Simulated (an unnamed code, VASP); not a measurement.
**InSb in VASP and in the unnamed code**

The input INCAR:

```
ALGO = Fast
EDIFF = 1E-6
ENCUT = 520
GGA = PE
ISIF = 2
ISMEAR = 0
IVDW = 12
LASPH = T
LCHARG = T
LELF = T
LREAL = F
LVHAR = T
LWAVE = F
NBANDS = 16
NELM = 80
PREC = Accurate
SIGMA = 0.15
```

KPOINTS

```
k-points
0
Gamma
  14 14 14
```

File POSCAR:

```
InSb
1.0
    3.8596743991      0.4640664234      0.4640664234
    0.4640664234      3.8596743991      0.4640664234
    0.4640664234      0.4640664234      3.8596743991
In Sb
1 1
Direct
    0.0000000000      0.0000000000      0.0000000000
    0.5000000000      0.5000000000      0.5000000000
```

Input for the unnamed code:

```yaml
crystal:
  lattice:
    - [3.8596743991, 0.4640664234, 0.4640664234]
    - [0.4640664234, 3.8596743991, 0.4640664234]
    - [0.4640664234, 0.4640664234, 3.8596743991]
  atoms:
    - { symbol: In, position: [0.0, 0.0, 0.0] }
    - { symbol: Sb, position: [0.5, 0.5, 0.5] }
basis:
  ecutwfc: 420
kpoints:
  mp_grid: { grid: [14, 14, 14] }
hamiltonian:
  xc: pbe
  dispersion: d3bj
scf:
  occupations: { method: gaussian, width: 0.15 }
output:
  forces: true
  stress: true
  eigenvalues: true
```

Alike in both runs: task single point; functional PBE; dispersion D3(BJ); k mesh 14 × 14 × 14; occupations gaussian, width 0.15 eV; no spin polarisation.

|  | VASP | unnamed code |
| --- | --- | --- |
| version | VASP 6.6.1 | unnamed code |
| potentials or method | VASP PAW PBE potentials, release 64 (In_d, Sb) | scalar-relativistic, plane waves, PAW |
| plane-wave cutoff (eV) | 520 | 420 |
| valence electrons in the cell | 18 | 28 |

```csv
,VASP,unnamed code,unnamed code less VASP
gap on the k mesh at the Fermi level (eV),none,none,-
pressure (GPa),-0.5,-0.5,+0.03
"traceless stress, the component that is largest in VASP (GPa)",0.83,0.84,+0.004
```

A gap of «none» marks a metal or a gap that the smearing closes. VASP's potentials hold 18 valence electrons a cell and the unnamed code's 28, so a difference there can come from the potentials and not from the codes.

Spin-orbit coupling is off throughout.

Cost of the runs:

- unnamed code: 13 s of wall time on 1 thread of an Intel Xeon at 2.7 GHz, started by `dft run input.yaml --threads 1 --pin off --max-ram 2560MiB --backend cpu --events-out ev --progress --plain --runs-dir out`.

Each time is that of a single run on a shared host, so it is rough. A run may also have computed things that aren't shown. The unnamed code was a development build.
